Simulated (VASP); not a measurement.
Set up this calculation in VASP 6.6.1, as the native input.

| Quantity | Value |
| --- | --- |
| Task | single point |
| Functional | PBE |
| Potentials or basis | VASP PAW PBE potentials, release 64 (Tb, Ga_d, O) |
| Cutoff | 600 eV |
| k mesh | 3 × 3 × 5 |
| Occupations | gaussian, width 0.2 eV |
| Spin | no spin polarisation |
| Dipole correction | no |
| Further INCAR settings | ALGO = Normal; EDIFF = 1e-06; NBANDS = 40 |

The structure of TbGa2O3 lies in POSCAR:

```
TbGa2O3
1.0
    5.5281412896     -0.0000000028      0.0000000000
   -2.7640706424      4.7875107939      0.0000000000
    0.0000000000      0.0000000000      3.0152516200
Tb Ga O
1 2 3
Direct
    0.0000000000      0.0000000000      0.5000000000
    0.6666666667      0.3333333333      0.5000000000
    0.3333333333      0.6666666667      0.5000000000
    0.0000000000      0.5000000000      0.0000000000
    0.5000000000      0.5000000000      0.0000000000
    0.5000000000      0.0000000000      0.0000000000
```

The cell was generated, and may not be a known phase.

One way to write it, as run:

INCAR

```
SYSTEM = TbGa2O3
  PREC = Accurate
  ENCUT = 600
  EDIFF = 1E-6
  ISMEAR = 0
  SIGMA = 0.2
  LREAL = .False.
  LASPH = .True.
  NELM = 200
  ALGO = Normal
  ISIF = 2
  LWAVE = .False.
  LCHARG = .False.
  GGA = PE
  NBANDS = 40
  GGA_COMPAT = .False.
  LMAXMIX = 6
```

KPOINTS

```
Automatic mesh
0
Gamma
  3 3 5
  0 0 0
```

Potentials or basis: VASP PAW PBE potentials, release 64 (Tb, Ga_d, O).

The run is started by

```console
$ cat potpaw_PBE.64/Tb/POTCAR potpaw_PBE.64/Ga_d/POTCAR potpaw_PBE.64/O/POTCAR > POTCAR
$ mpirun -np 1 vasp_std > vasp.out
```

Results of the run:

```yaml
Pressure: -1.4 GPa
Band_gap_on_the_k_mesh: zero (an odd number of electrons rules out a gap without spin polarisation)
```

Caveat: the k points lie up to 0.44 Å⁻¹ apart, too coarse for converged energies and pressures of a metal; spin-orbit coupling is left out, which moves the levels of the heavy elements; an odd number of electrons without spin polarisation forces a metal; a magnetic or distorted state may lie lower; the run has no spin polarisation; semilocal functionals describe open f shells poorly, which spoils levels, moments and volumes.

Wall time 2.5 min on 1 thread of Intel Xeon 8481C, on a shared host, peak memory 0.25 GiB.
